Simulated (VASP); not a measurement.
# CsO (P1) in VASP: single point with LDA

Aim: the single point of CsO with LDA.

Program: VASP 6.6.1. These are calculated values, not measurements. Logs are shortened: lines on timing, memory, paths and dates and some standing lists are left out, and cuts for length are marked.

### Step 1. The cell of the first run

The typed cell holds 4 atoms: a = 5.397 Å, b = 5.397 Å, c = 5.397 Å, α = 132.80°, β = 106.88°, γ = 91.73°.

### Step 2. Single point, LDA

Input file INCAR:

```
PREC = Accurate ; ENCUT = 520
EDIFF = 1E-6 ; ISMEAR = -1
SIGMA = 0.08 ; LREAL = F
LASPH = T ; NELM = 100
ALGO = Normal ; ISIF = 2
LWAVE = F ; LCHARG = T
LELF = T ; LVHAR = T
NBANDS = 23
```

Input file KPOINTS:

```
Automatic mesh
0
Gamma
  4 5 5
```

Input file POSCAR:

```
CsO
1.0
   -2.1610000000      3.2150000000      3.7585000000
    2.1610000000     -3.2150000000      3.7585000000
    2.1610000000      3.2150000000     -3.7585000000
Cs O
2 2
Direct
    0.7492879144      0.7410690253     -0.0159902733
    0.2531207035      0.2599173315      0.0163611693
    0.6007921056     -0.0375623869      0.5973313551
    0.3791990213      0.0293675244      0.3995871656
```

Potentials or basis: VASP PAW LDA potentials, release 64 (Cs_sv, O).

The run is started by

```sh
cat potpaw_LDA.64/Cs_sv/POTCAR potpaw_LDA.64/O/POTCAR > POTCAR
mpirun -np 1 vasp_std > vasp.out
```

OUTCAR:

```text
PREC = Accurate
   ENCUT = 520
   EDIFF = 1E-6
   ISMEAR = -1
   LREAL = F
   LASPH = T
   NELM = 100
   ISIF = 2

 ion  position               nearest neighbor table
   1  0.749  0.741  0.984-
   2  0.253  0.260  0.016-
   3  0.601  0.962  0.597-   4 1.58
   4  0.379  0.029  0.400-   3 1.58

  LATTYP: Found a body centered orthorhombic cell.
 ALAT       =     4.3220000000
 B/A-ratio  =     1.4877371587
 C/A-ratio  =     1.7392410921

  Lattice vectors:

 A1 = (  -2.1610000000,   3.2150000000,   3.7585000000)
 A2 = (   2.1610000000,  -3.2150000000,   3.7585000000)
 A3 = (   2.1610000000,   3.2150000000,  -3.7585000000)

Analysis of symmetry for initial positions (statically):
=====================================================================
 Subroutine PRICEL returns:
 Original cell was already a primitive cell.

 Routine SETGRP: Setting up the symmetry group for a
 body centered orthorhombic supercell.

 Subroutine GETGRP returns: Found  1 space group operations
 (whereof  1 operations were pure point group operations)
 out of a pool of  8 trial point group operations.

The static configuration has the point symmetry C_1 .

Analysis of symmetry for dynamics (positions and initial velocities):
=====================================================================
 Subroutine PRICEL returns:
 Original cell was already a primitive cell.

 Routine SETGRP: Setting up the symmetry group for a
 body centered orthorhombic supercell.

 Subroutine GETGRP returns: Found  1 space group operations
 (whereof  1 operations were pure point group operations)
 out of a pool of  8 trial point group operations.

The dynamic configuration has the point symmetry C_1 .

 Subroutine INISYM returns: Found  1 space group operations
 (whereof  1 operations are pure point group operations),
 and found     1 'primitive' translations

----------------------------------------------------------------------------------------

                                     Primitive cell

  volume of cell :     104.4504

  direct lattice vectors                    reciprocal lattice vectors
    -2.161000000  3.215000000  3.758500000     0.000000000  0.155520995  0.133031795
     2.161000000 -3.215000000  3.758500000     0.231374364  0.000000000  0.133031795
     2.161000000  3.215000000 -3.758500000     0.231374364  0.155520995  0.000000000

  length of vectors
     5.397450162  5.397450162  5.397450162     0.204656391  0.266892403  0.278784641

  position of ions in fractional coordinates (direct lattice)
     0.749287914  0.741069025  0.984009727
     0.253120704  0.259917331  0.016361169
     0.600792106  0.962437613  0.597331355
     0.379199021  0.029367524  0.399587166

  ion indices of the primitive-cell ions
   primitive index   ion index
                 1           1
                 2           2
                 3           3
                 4           4

----------------------------------------------------------------------------------------

 KPOINTS: Automatic mesh

Automatic generation of k-mesh.
 Grid dimensions read from file:
 generate k-points for:    4    5    5

 Generating k-lattice:

  Cartesian coordinates                     Fractional coordinates (reciprocal lattice)
     0.000000000  0.038880249  0.033257949     0.250000000  0.000000000  0.000000000
     0.046274873  0.000000000  0.026606359     0.000000000  0.200000000 -0.000000000
     0.046274873  0.031104199  0.000000000     0.000000000 -0.000000000  0.200000000

  Length of vectors
     0.051164098  0.053378481  0.055756928

  Shift w.r.t. Gamma in fractional coordinates (k-lattice)
     0.000000000  0.000000000  0.000000000

 -----------------------------------------------------------------------------
|                                                                             |
|           W    W    AA    RRRRR   N    N  II  N    N   GGGG   !!!           |
|           W    W   A  A   R    R  NN   N  II  NN   N  G    G  !!!           |
|           W    W  A    A  R    R  N N  N  II  N N  N  G       !!!           |
|           W WW W  AAAAAA  RRRRR   N  N N  II  N  N N  G  GGG   !            |
|           WW  WW  A    A  R   R   N   NN  II  N   NN  G    G                |
|           W    W  A    A  R    R  N    N  II  N    N   GGGG   !!!           |
|                                                                             |
|     Your reciprocal lattice and k-lattice belong to different lattice       |
|     classes:                                                                |
|                                                                             |
|        The reciprocal lattice is face-centered orthorhombic,                |
|        whereas your k-lattice is triclinic.                                 |
|                                                                             |
|     Results are often still useful ...                                      |
|                                                                             |
 -----------------------------------------------------------------------------

 WARNING: IBZKPT: internal override: KBLOWUP is changed to .FALSE.
      ... skipping the blow-up phase ...

 Subroutine IBZKPT returns following result:
 ===========================================

 Found     51 irreducible k-points:

 Following reciprocal coordinates:
            Coordinates               Weight
  0.000000  0.000000  0.000000      1.000000
  0.250000  0.000000  0.000000      2.000000
  0.500000  0.000000  0.000000      1.000000
 -0.000000  0.200000  0.000000      2.000000
  0.250000  0.200000 -0.000000      2.000000
  0.500000  0.200000 -0.000000      2.000000
[... 16 lines left out ...]
 -0.250000  0.400000  0.200000      2.000000
 -0.000000 -0.400000  0.200000      2.000000
 [... further k-points ...]
   k-points           NKPTS =     51   k-points in BZ     NKDIM =     51   number of bands    NBANDS=     23
   number of dos      NEDOS =    301   number of ions     NIONS =      4
   total plane-waves  NPLWV =  64000
   dimension x,y,z NGX =    40 NGY =   40 NGZ =   40
   dimension x,y,z NGXF=    80 NGYF=   80 NGZF=   80
   ions per type =               2   2
   NGX,Y,Z   is equivalent  to a cutoff of  12.32, 12.32, 12.32 a.u.
   NGXF,Y,Z  is equivalent  to a cutoff of  24.64, 24.64, 24.64 a.u.
 SYSTEM =  unknown system
   PREC   = accura    normal or accurate (medium, high low for compatibility)
   ISTART =      0    job   : 0-new  1-cont  2-samecut
   ICHARG =      2    charge: 1-file 2-atom 10-const
   ISPIN  =      1    spin polarized calculation?
   LNONCOLLINEAR =      F non collinear calculations
   LSORBIT =      F    spin-orbit coupling
   LASPH  =      T    aspherical Exc in radial PAW
   ENCUT  =  520.0 eV  38.22 Ry    6.18 a.u.  10.04 10.04 10.04*2*pi/ulx,y,z
   NELM   =    100;   NELMIN=  2; NELMDL= -5     # of ELM steps
   EDIFF  = 0.1E-05   stopping-criterion for ELM
   LREAL  =      F    real-space projection
   EDIFFG = 0.1E-04   stopping-criterion for IOM
   NSW    =      0    number of steps for IOM
   IBRION =     -1    ionic relax: 0-MD 1-quasi-New 2-CG
   NFREE  =      0    steps in history (QN), initial steepest desc. (CG)
   ISIF   =      2    stress and relaxation
   ISYM   =      2    0-nonsym 1-usesym 2-fastsym
   POTIM  = 0.5000    time-step for ionic-motion
   TEBEG  =    0.0;   TEEND  =   0.0 temperature during run
   PSTRESS=    0.0 pullay stress
   NELECT =      30.0000    total number of electrons
   NUPDOWN=      -1.0000    fix difference up-down
   EMIN   =  10.00;   EMAX   =-10.00  energy-range for DOS
   EFERMI =   0.00;   METHOD = LEGACY
   ISMEAR =    -1;   SIGMA  =   0.08  broadening in eV -4-tet -1-fermi 0-gaus
   EFERMI_NEDOS =   21; number of points for ismear=-14 and -15
   IALGO  =     38    algorithm
   IMIX   =      4    mixing-type and parameters
     AMIX     =   0.40;   BMIX     =  1.00
     AMIX_MAG =   1.60;   BMIX_MAG =  1.00
  volume/ion in A,a.u.               =      26.11       176.22
  Fermi-wavevector in a.u.,A,eV,Ry     =   1.080136  2.041161 15.873836  1.166694
  Thomas-Fermi vector in A             =   2.216119
   LORBIT       =      0    0 simple, 1 ext, 2 COOP (PROOUT), +10 PAW based schemes
   GGA     = CA    functional components
   LHFCALC =     F    Hartree Fock is set to
   AEXX    =    0.0000 exact exchange contribution
   IVDW    =     0    specifies the selected vdW correction
   LEPSILON=     F    determine dielectric tensor
   LRPA    =     F    only Hartree local field effects (RPA)
 non-spin polarized calculation
  energy-cutoff  :      520.00
  volume of cell :      104.45
 maximum number of plane-waves:      2831
   NGX = 21   NGY = 21   NGZ = 21

 number of electron      30.0000000 magnetization

 Free energy of the ion-electron system (eV)
  ---------------------------------------------------
  ext. energy  EPLUGINS =         0.00000000
  ---------------------------------------------------
  free energy    TOTEN  =       -17.74681499 eV

  energy without entropy =      -17.74681302  energy(sigma->0) =      -17.74681401

 E-fermi :   2.8259     XC(G=0):  -8.9211

 val. band max:        1.9499548929   @ k =   0.0000   0.0000   0.0000
 cond. band min:       3.7136207907   @ k =   0.0000  -0.2000   0.2000
 fundamental gap:      1.7636658978
 Fermi energy:         2.8259470533

 k-point     1 :       0.0000    0.0000    0.0000
  band No.  band energies     occupation
      1     -19.8503      2.00000
      2     -19.2333      2.00000
      3     -17.0359      2.00000
      4     -12.2809      2.00000
      5      -7.1741      2.00000
      6      -6.9613      2.00000
[... 15 lines left out ...]
     22       8.4011      0.00000
     23       8.8202      0.00000

 k-point     2 :       0.2500    0.0000    0.0000
  band No.  band energies     occupation
      1     -19.7594      2.00000
      2     -19.3108      2.00000
      3     -17.0772      2.00000
      4     -12.3015      2.00000
      5      -7.0236      2.00000
      6      -6.7324      2.00000
[... 15 lines left out ...]
     22       8.1887      0.00000
     23       8.5299      0.00000

 k-point     3 :       0.5000    0.0000    0.0000
  band No.  band energies     occupation
      1     -19.5952      2.00000
      2     -19.4617      2.00000
      3     -17.1185      2.00000
      4     -12.3187      2.00000
      5      -6.6903      2.00000
      6      -6.5606      2.00000
[... 15 lines left out ...]
     22       8.2921      0.00000
     23       8.4760      0.00000

 k-point     4 :      -0.0000    0.2000    0.0000
  band No.  band energies     occupation
      1     -19.7506      2.00000
      2     -19.2634      2.00000
      3     -17.1115      2.00000
      4     -12.2920      2.00000
      5      -7.0414      2.00000
      6      -6.9391      2.00000
[... 15 lines left out ...]
     22       7.8948      0.00000
     23       9.2537      0.00000

 k-point     5 :       0.2500    0.2000   -0.0000
  band No.  band energies     occupation
      1     -19.6222      2.00000
      2     -19.3696      2.00000
      3     -17.1647      2.00000
      4     -12.3180      2.00000
      5      -7.0462      2.00000
      6      -6.5874      2.00000
[... 434 lines left out ...]
 k-point    22 :       0.5000    0.4000    0.2000
  band No.  band energies     occupation
      1     -19.5201      2.00000
      2     -19.3455      2.00000
      3     -17.2884      2.00000
      4     -12.2648      2.00000
      5      -7.3352      2.00000
      6      -7.0968      2.00000
[... 15 lines left out ...]
     22       8.9227      0.00000
     23       9.1044      0.00000

 k-point    23 :      -0.2500    0.4000    0.2000
  band No.  band energies     occupation
      1     -19.4952      2.00000
      2     -19.3630      2.00000
      3     -17.2943      2.00000
      4     -12.3243      2.00000
      5      -7.3180      2.00000
      6      -6.7703      2.00000
[... 15 lines left out ...]
     22       8.2819      0.00000
     23       9.2266      0.00000

 k-point    24 :      -0.0000   -0.4000    0.2000
  band No.  band energies     occupation
      1     -19.6525      2.00000
      2     -19.3386      2.00000
      3     -17.1688      2.00000
      4     -12.2940      2.00000
      5      -6.9604      2.00000
      6      -6.6870      2.00000
[... 15 lines left out ...]
     22       8.3457      0.00000
     23       8.8860      0.00000

 [... further k-points ...]

------------------------ aborting loop because EDIFF is reached ----------------------------------------

  FORCE on cell =-STRESS in cart. coord.  units (eV):
  Direction    XX          YY          ZZ          XY          YZ          ZX
  --------------------------------------------------------------------------------------
  -------------------------------------------------------------------------------------
  Total       -1.5254097     -3.8131960     -1.7445376      0.6846917      0.6224900      0.3535017
  in kB      -23.3984347    -58.4910510    -26.7596629     10.5025651      9.5484450      5.4224032
  external PRESSURE =     -36.2163829 kB  Pullay stress =       0.0000000 kB

 VOLUME and BASIS-vectors are now :
 -----------------------------------------------------------------------------
  energy-cutoff  :      520.00
  volume of cell :      104.45
      direct lattice vectors                 reciprocal lattice vectors
    -2.161000000  3.215000000  3.758500000     0.000000000  0.155520995  0.133031795
     2.161000000 -3.215000000  3.758500000     0.231374364  0.000000000  0.133031795
     2.161000000  3.215000000 -3.758500000     0.231374364  0.155520995  0.000000000

 POSITION                                       TOTAL-FORCE (eV/Angst)
 -----------------------------------------------------------------------------------
      2.10868      3.19001      1.90311         0.138070      0.057749     -0.299230
      0.05004      0.03075      1.86676        -0.163603     -0.132608      0.161851
      2.07235      0.75773      3.63033         0.525397     -1.576734      0.362107
      0.10752      2.40938      0.03375        -0.499865      1.651594     -0.224729
 -----------------------------------------------------------------------------------
    total drift:                                0.000067      0.000171      0.000285

  FREE ENERGIE OF THE ION-ELECTRON SYSTEM (eV)
  ---------------------------------------------------
  free  energy   TOTEN  =       -17.7468149924 eV

  energy  without entropy=      -17.7468130221  energy(sigma->0) =      -17.74681401
```

Wall time 86 s (1 thread of AMD EPYC 9R45 (Zen 5), shared host); peak memory 0.22 GiB.

Results:

| Item | Value |
| --- | --- |
| Free energy | -17.7468 eV |
| Pressure | -3.6 GPa |
| Largest force | 1.740 eV/Å |
| Band gap on the k mesh | 1.76 eV (least direct gap 1.86 eV) |

Forces on the atoms (eV/Å):
```
Cs   0.138  0.058 -0.299
Cs  -0.164 -0.133  0.162
O    0.525 -1.577  0.362
O   -0.500  1.652 -0.225
```

Stress tensor (GPa, compression positive):
```
-2.34  1.05  0.54
 1.05 -5.85  0.95
 0.54  0.95 -2.68
```

Caveat: the cell stands under tension; spin-orbit coupling is left out, which moves the levels of the heavy elements; an odd mesh through Γ misses points on the zone boundary, where band edges can lie; forces of over 1 eV/Å act on the atoms, so gaps and moduli don't describe the material at rest.
